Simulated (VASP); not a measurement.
ZrS2, 3 atoms in the cell. The cell holds a slab with vacuum, 3 atoms: a = 3.633 Å, b = 3.633 Å, c = 23.980 Å, α = 90.00°, β = 90.00°, γ = 120.00°. 

| Property | Result |
| --- | --- |
| Program | VASP 6.6.1 |
| Task | single point |
| Functional | PBE |
| Dispersion | D3(BJ) |
| Potentials or basis | VASP PAW PBE potentials, release 64 (S, Zr_sv) |
| Cutoff | 400 eV |
| k mesh | 12 × 12 × 1 |
| Occupations | gaussian, width 0.04 eV |
| Spin | no spin polarisation |
| Dipole correction | yes |
| Further INCAR settings | ALGO = Normal; EDIFF = 1e-06; NBANDS = 19; NELMDL = -8 |

Potentials or basis: VASP PAW PBE potentials, release 64 (S, Zr_sv).

Launch:

```console
$ cat potpaw_PBE.64/S/POTCAR potpaw_PBE.64/Zr_sv/POTCAR > POTCAR
$ mpirun -np 1 vasp_std > vasp.out
```

Hardware: 1 thread of Intel(R) Xeon(R) Processor (Emerald Rapids), on a shared host.

Problem. How long does it take, and how much memory?

Solution. It took 2.3 min on 1 thread of Intel(R) Xeon(R) Processor (Emerald Rapids) (shared host), peak memory 0.32 GiB. Counts: scf iterations 25, k points 19.
